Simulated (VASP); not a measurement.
# Al4Co (Cm) in VASP: relaxation of cell and atoms with PBE

Aim: the relaxation of cell and atoms of Al4Co with PBE.

All numbers are computed with VASP 6.6.1; they aren't measurements. Logs are shortened: lines on timing, memory, paths and dates and some standing lists are left out, and cuts for length are marked.

## Step 1: The cell of the first run

Symmetry: Cm, No. 8, monoclinic system. The conventional cell has a = 5.753 Å, b = 6.814 Å, c = 4.474 Å, α = 90.00°, β = 103.75°, γ = 90.00°. Al (site symmetry 1) has 2 Co at 2.30 to 2.34 Å and 8 Al at 2.87 to 2.96 Å within 3.0 Å. Within 3.0 Å of Al (site symmetry m) lie 2 Co at 2.31 to 2.33 Å and 8 Al at 2.91 to 2.95 Å. Al (site symmetry m) has 1 Co at 2.33 Å and 6 Al at 2.90 to 2.96 Å within 3.1 Å. Within 3.0 Å of Co (site symmetry m) lie 7 Al at 2.30 to 2.34 Å.

## Step 2: Relaxation of cell and atoms, PBE

INCAR reads:

```
PREC     = Accurate       # precision mode
ENCUT    = 600            # plane-wave cutoff, eV
EDIFF    = 1E-6           # SCF threshold, eV
ISMEAR   = 0              # smearing method
SIGMA    = 0.1            # smearing width, eV
LREAL    = F              # projectors in reciprocal space
LASPH    = T              # aspherical terms in the spheres
NELM     = 100            # most SCF steps
ALGO     = Fast           # electronic algorithm
ISIF     = 3              # what is computed and relaxed
LWAVE    = F              # write WAVECAR
LCHARG   = F              # write CHGCAR
GGA      = PE             # functional
IBRION   = 2              # ionic algorithm
NSW      = 100            # ionic steps
EDIFFG   = -0.01          # ionic threshold
```

KPOINTS reads:

```
regular mesh
0
Gamma
  10 10 10
```

POSCAR reads:

```
Al4Co
1.0
    2.8765233802     -3.4071733343      0.0000000000
    2.8765233802      3.4071733343      0.0000000000
   -1.0633136203      0.0000000000      4.3462194633
Al Co
4 1
Direct
    0.0400378963      0.4605947743      0.0301310752
    0.4605947743      0.0400378963      0.0301310752
    0.0292588612      0.0292588612      0.4562323030
    0.5500965262      0.5500965262      0.5643124806
    0.9188018277      0.9188018277      0.9192091012
```

Potentials or basis: VASP PAW PBE potentials, release 64 (Al, Co).

Run with:

```sh
$ cat potpaw_PBE.64/Al/POTCAR potpaw_PBE.64/Co/POTCAR > POTCAR
$ mpirun -np 1 vasp_std > vasp.out
```

OUTCAR:

```text
PREC = Accurate
   ENCUT = 600
   EDIFF = 1E-6
   ISMEAR = 0
   LREAL = F
   LASPH = T
   NELM = 100
   ISIF = 3
   GGA = PE
   IBRION = 2
   NSW = 100
   EDIFFG = -0.01

 ion  position               nearest neighbor table
   1  0.040  0.461  0.030-   5 2.30   5 2.34   2 2.87   4 2.90   3 2.91   2 2.93   2 2.93   3 2.94
                             3 2.95   4 2.96   4 3.33
   2  0.461  0.040  0.030-   5 2.30   5 2.34   1 2.87   4 2.90   3 2.91   1 2.93   1 2.93   3 2.94
                             3 2.95   4 2.96   4 3.33
   3  0.029  0.029  0.456-   5 2.31   5 2.33   1 2.91   2 2.91   4 2.91   4 2.92   1 2.94   2 2.94
                             2 2.95   1 2.95
   4  0.550  0.550  0.564-   5 2.33   2 2.90   1 2.90   3 2.91   3 2.92   1 2.96   2 2.96   2 3.33
                             1 3.33
   5  0.919  0.919  0.919-   1 2.30   2 2.30   3 2.31   4 2.33   3 2.33   1 2.34   2 2.34

  LATTYP: Found a base centered monoclinic cell.
 ALAT       =     5.7530467604
 B/A-ratio  =     1.1844761484
 C/A-ratio  =     0.7777444972
 COS(beta)  =    -0.2376438206

  Lattice vectors:

 A1 = (   2.8765233802,  -3.4071733343,   0.0000000000)
 A2 = (   2.8765233802,   3.4071733343,   0.0000000000)
 A3 = (  -1.0633136203,   0.0000000000,   4.3462194633)

Analysis of symmetry for initial positions (statically):
=====================================================================
 Subroutine PRICEL returns:
 Original cell was already a primitive cell.

 Routine SETGRP: Setting up the symmetry group for a
 base centered monoclinic supercell.

 Subroutine GETGRP returns: Found  2 space group operations
 (whereof  2 operations were pure point group operations)
 out of a pool of  4 trial point group operations.

The static configuration has the point symmetry C_1h.

Analysis of symmetry for dynamics (positions and initial velocities):
=====================================================================
 Subroutine PRICEL returns:
 Original cell was already a primitive cell.

 Routine SETGRP: Setting up the symmetry group for a
 base centered monoclinic supercell.

 Subroutine GETGRP returns: Found  2 space group operations
 (whereof  2 operations were pure point group operations)
 out of a pool of  4 trial point group operations.

The dynamic configuration has the point symmetry C_1h.

 Subroutine INISYM returns: Found  2 space group operations
 (whereof  2 operations are pure point group operations),
 and found     1 'primitive' translations

----------------------------------------------------------------------------------------

                                     Primitive cell

  volume of cell :      85.1930

  direct lattice vectors                    reciprocal lattice vectors
     2.876523380 -3.407173334  0.000000000     0.173820941 -0.146749211  0.042525734
     2.876523380  3.407173334  0.000000000     0.173820941  0.146749211  0.042525734
    -1.063313620  0.000000000  4.346219463     0.000000000  0.000000000  0.230085022

  length of vectors
     4.459060090  4.459060090  4.474400460     0.231424909  0.231424909  0.230085022

  position of ions in fractional coordinates (direct lattice)
     0.040037896  0.460594774  0.030131075
     0.460594774  0.040037896  0.030131075
     0.029258861  0.029258861  0.456232303
     0.550096526  0.550096526  0.564312481
     0.918801828  0.918801828  0.919209101

  ion indices of the primitive-cell ions
   primitive index   ion index
                 1           1
                 2           2
                 3           3
                 4           4
                 5           5

----------------------------------------------------------------------------------------

 KPOINTS: regular mesh

Automatic generation of k-mesh.
 Grid dimensions read from file:
 generate k-points for:   10   10   10

 Generating k-lattice:

  Cartesian coordinates                     Fractional coordinates (reciprocal lattice)
     0.017382094 -0.014674921  0.004252573     0.100000000  0.000000000 -0.000000000
     0.017382094  0.014674921  0.004252573     0.000000000  0.100000000 -0.000000000
     0.000000000  0.000000000  0.023008502     0.000000000  0.000000000  0.100000000

  Length of vectors
     0.023142491  0.023142491  0.023008502

  Shift w.r.t. Gamma in fractional coordinates (k-lattice)
     0.000000000  0.000000000  0.000000000

 Subroutine IBZKPT returns following result:
 ===========================================

 Found    282 irreducible k-points:

 Following reciprocal coordinates:
            Coordinates               Weight
  0.000000  0.000000  0.000000      1.000000
  0.100000  0.000000  0.000000      4.000000
  0.200000  0.000000  0.000000      4.000000
  0.300000  0.000000  0.000000      4.000000
  0.400000  0.000000  0.000000      4.000000
  0.500000  0.000000  0.000000      2.000000
[... 16 lines left out ...]
  0.300000  0.300000  0.000000      2.000000
  0.400000  0.300000  0.000000      4.000000
 [... further k-points ...]
   k-points           NKPTS =    282   k-points in BZ     NKDIM =    282   number of bands    NBANDS=     14
   number of dos      NEDOS =    301   number of ions     NIONS =      5
   total plane-waves  NPLWV =  46656
   dimension x,y,z NGX =    36 NGY =   36 NGZ =   36
   dimension x,y,z NGXF=    72 NGYF=   72 NGZF=   72
   ions per type =               4   1
   NGX,Y,Z   is equivalent  to a cutoff of  13.42, 13.42, 13.38 a.u.
   NGXF,Y,Z  is equivalent  to a cutoff of  26.84, 26.84, 26.75 a.u.
 SYSTEM =  unknown system
   PREC   = accura    normal or accurate (medium, high low for compatibility)
   ISTART =      0    job   : 0-new  1-cont  2-samecut
   ICHARG =      2    charge: 1-file 2-atom 10-const
   ISPIN  =      1    spin polarized calculation?
   LNONCOLLINEAR =      F non collinear calculations
   LSORBIT =      F    spin-orbit coupling
   LASPH  =      T    aspherical Exc in radial PAW
   ENCUT  =  600.0 eV  44.10 Ry    6.64 a.u.   8.91  8.91  8.94*2*pi/ulx,y,z
   NELM   =    100;   NELMIN=  2; NELMDL= -5     # of ELM steps
   EDIFF  = 0.1E-05   stopping-criterion for ELM
   LREAL  =      F    real-space projection
   EDIFFG = -.1E-01   stopping-criterion for IOM
   NSW    =    100    number of steps for IOM
   IBRION =      2    ionic relax: 0-MD 1-quasi-New 2-CG
   NFREE  =      1    steps in history (QN), initial steepest desc. (CG)
   ISIF   =      3    stress and relaxation
   ISYM   =      2    0-nonsym 1-usesym 2-fastsym
   POTIM  = 0.5000    time-step for ionic-motion
   TEBEG  =    0.0;   TEEND  =   0.0 temperature during run
   PSTRESS=    0.0 pullay stress
   NELECT =      21.0000    total number of electrons
   NUPDOWN=      -1.0000    fix difference up-down
   EMIN   =  10.00;   EMAX   =-10.00  energy-range for DOS
   EFERMI =   0.00;   METHOD = LEGACY
   ISMEAR =     0;   SIGMA  =   0.10  broadening in eV -4-tet -1-fermi 0-gaus
   EFERMI_NEDOS =   21; number of points for ismear=-14 and -15
   IALGO  =     68    algorithm
   IMIX   =      4    mixing-type and parameters
     AMIX     =   0.40;   BMIX     =  1.00
     AMIX_MAG =   1.60;   BMIX_MAG =  1.00
  volume/ion in A,a.u.               =      17.04       114.98
  Fermi-wavevector in a.u.,A,eV,Ry     =   1.026471  1.939749 14.335678  1.053643
  Thomas-Fermi vector in A             =   2.160365
   LORBIT       =      0    0 simple, 1 ext, 2 COOP (PROOUT), +10 PAW based schemes
   GGA     = PE    functional components
   LHFCALC =     F    Hartree Fock is set to
   AEXX    =    0.0000 exact exchange contribution
   IVDW    =     0    specifies the selected vdW correction
   LEPSILON=     F    determine dielectric tensor
   LRPA    =     F    only Hartree local field effects (RPA)
 conjugate gradient relaxation of ions
 non-spin polarized calculation
 RMM-DIIS sequential band-by-band and
 Gauss-broadening in eV      SIGMA  =   0.10
  energy-cutoff  :      600.00
  volume of cell :       85.19
 maximum number of plane-waves:      2886
   NGX = 17   NGY = 17   NGZ = 17

--------------------------------------- Ionic step        1  -------------------------------------------

 number of electron      21.0000005 magnetization

 Free energy of the ion-electron system (eV)
  ---------------------------------------------------
  ext. energy  EPLUGINS =         0.00000000
  ---------------------------------------------------
  free energy    TOTEN  =       -22.48395558 eV

  energy without entropy =      -22.47363433  energy(sigma->0) =      -22.47879495

------------------------ aborting loop because EDIFF is reached ----------------------------------------

  FORCE on cell =-STRESS in cart. coord.  units (eV):
  Direction    XX          YY          ZZ          XY          YZ          ZX
  --------------------------------------------------------------------------------------
  -------------------------------------------------------------------------------------
  Total        0.3566152      0.2913089      0.1723748      0.0000000      0.0000000     -0.0300616
  in kB        6.7066651      5.4784854      3.2417580      0.0000000      0.0000000     -0.5653520
  external PRESSURE =       5.1423029 kB  Pullay stress =       0.0000000 kB
[... 98 lines left out ...]
  FREE ENERGIE OF THE ION-ELECTRON SYSTEM (eV)
  ---------------------------------------------------
  free  energy   TOTEN  =       -22.4839300160 eV

  energy  without entropy=      -22.4735850938  energy(sigma->0) =      -22.47875755

[... ionic steps 4 to 22 ...]

--------------------------------------- Ionic step       23  -------------------------------------------

 number of electron      21.0000005 magnetization

------------------------ aborting loop because EDIFF is reached ----------------------------------------

  FORCE on cell =-STRESS in cart. coord.  units (eV):
  Direction    XX          YY          ZZ          XY          YZ          ZX
  --------------------------------------------------------------------------------------
  -------------------------------------------------------------------------------------
  Total        0.0014661     -0.0079251      0.0026831      0.0000000      0.0000000     -0.0112900
  in kB        0.0275675     -0.1490196      0.0504521      0.0000000      0.0000000     -0.2122914
  external PRESSURE =      -0.0236666 kB  Pullay stress =       0.0000000 kB
[... 63 lines left out ...]
  energy  without entropy=      -22.4747290191  energy(sigma->0) =      -22.47974749

--------------------------------------- Ionic step       25  -------------------------------------------

 number of electron      21.0000005 magnetization

 Free energy of the ion-electron system (eV)
  ---------------------------------------------------
  ext. energy  EPLUGINS =         0.00000000
  ---------------------------------------------------
  free energy    TOTEN  =       -22.48478552 eV

  energy without entropy =      -22.47475459  energy(sigma->0) =      -22.47977005

 E-fermi :   7.0939     XC(G=0): -10.1061

 val. band max:        7.0908614513   @ k =   0.3000   0.3000   0.3000
 cond. band min:       7.1133416115   @ k =   0.4000   0.2000   0.2000
 fundamental gap:      0.0224801602
 Fermi energy:         7.0939233881

 k-point     1 :       0.0000    0.0000    0.0000
  band No.  band energies     occupation
      1      -3.0072      2.00000
      2       3.3228      2.00000
      3       3.3638      2.00000
      4       3.8915      2.00000
      5       4.4088      2.00000
      6       4.4574      2.00000
      7       4.4747      2.00000
      8       5.3899      2.00000
      9       5.6621      2.00000
     10       5.6829      2.00000
     11       7.5783      0.00000
     12       7.6783      0.00000
     13       8.6556      0.00000
     14       8.6710      0.00000
[... 375 lines left out ...]
 k-point    24 :       0.4000    0.3000    0.0000
  band No.  band energies     occupation
      1      -0.8342      2.00000
      2       0.0646      2.00000
      3       1.2198      2.00000
      4       3.6113      2.00000
      5       4.3044      2.00000
      6       4.7421      2.00000
      7       4.8882      2.00000
      8       5.1663      2.00000
      9       5.9210      2.00000
     10       6.1949      2.00000
     11       7.6097      0.00000
     12       8.2120      0.00000
     13       9.0416      0.00000
     14       9.5050      0.00000

 [... further k-points ...]
[... 5 lines left out ...]
  --------------------------------------------------------------------------------------
  -------------------------------------------------------------------------------------
  Total       -0.0222409     -0.0256695     -0.0381606      0.0000000      0.0000000     -0.0107856
  in kB       -0.4181404     -0.4825990     -0.7174382      0.0000000      0.0000000     -0.2027744
  external PRESSURE =      -0.5393925 kB  Pullay stress =       0.0000000 kB
[... 20 lines left out ...]
  FREE ENERGIE OF THE ION-ELECTRON SYSTEM (eV)
  ---------------------------------------------------
  free  energy   TOTEN  =       -22.4847855153 eV

  energy  without entropy=      -22.4747545855  energy(sigma->0) =      -22.47977005

 reached required accuracy - stopping structural energy minimisation
```

Run time: 29 min. Hardware: 1 thread of Intel Xeon 6975P-C (Granite Rapids), shared host; peak memory 0.55 GiB.

Results:

```yaml
Free_energy: -22.4848 eV
Relaxed_volume: 17.04 Å³/atom
Relaxed_cell: a = 4.463 Å, b = 4.463 Å, c = 4.470 Å, α = 99.08°, β = 99.08°, γ = 99.25°
Space_group_after_relaxing_to_0.1_Å: R3m (No. 160)
Energy_gained_by_relaxing: 0.2 meV/atom
Ionic_steps: 25
Pressure_after_relaxing: -0.1 GPa
Largest_force_after_relaxing: 0.007 eV/Å
Band_gap_on_the_k_mesh: zero (an odd number of electrons rules out a gap without spin polarisation)
```

Forces in eV/Å, atoms in the order of the input:
```
Al  -0.004  0.005  0.001
Al  -0.004 -0.005  0.001
Al   0.006  0.000 -0.001
Al   0.004  0.000 -0.006
Co  -0.002  0.000  0.006
```

The path:
```tsv
step	energy change (eV)	largest force (eV/Å)	pressure (GPa)	volume (Å³)
1	0.0000	0.0357	0.51	85.19
2	0.0012	0.0241	-0.77	85.87
3	0.0000	0.0314	-0.17	85.37
4	0.0000	0.0317	-0.14	85.34
5	0.0000	0.0333	-0.08	85.29
6	-0.0002	0.0158	-0.11	85.29
7	-0.0004	0.0307	-0.02	85.28
8	-0.0005	0.0134	0.05	85.25
9	-0.0005	0.0133	-0.06	85.24
10	-0.0006	0.0281	-0.05	85.22
11	-0.0006	0.0192	0.15	85.11
12	-0.0006	0.0219	0.13	85.15
13	-0.0007	0.0129	-0.04	85.18
14	-0.0007	0.0144	0.05	85.19
15	-0.0007	0.0207	0.06	85.21
16	-0.0007	0.0114	0.01	85.26
17	-0.0007	0.0119	-0.10	85.30
18	-0.0007	0.0119	-0.06	85.28
19	-0.0007	0.0095	-0.11	85.27
20	-0.0007	0.0293	-0.03	85.24
21	-0.0008	0.0222	0.02	85.20
22	-0.0008	0.0192	0.04	85.18
23	-0.0008	0.0114	0.00	85.21
24	-0.0008	0.0105	-0.03	85.23
25	-0.0008	0.0075	-0.05	85.22
```

Final structure:
```
CELL_PARAMETERS angstrom
2.89077 -3.39984 -0.00688
2.89077 3.39984 -0.00688
-1.07896 0.00000 4.33807
ATOMIC_POSITIONS crystal
Al 0.03846 0.46063 0.03119
Al 0.46063 0.03846 0.03119
Al 0.02934 0.02934 0.45712
Al 0.55084 0.55084 0.56178
Co 0.91952 0.91952 0.91875
```

Caveat: the run has no spin polarisation. Spin polarisation is off, so any magnetic state and its effect on volume and gap are missing.

The gap in the log of VASP goes by the Fermi energy; the results here count the filled bands.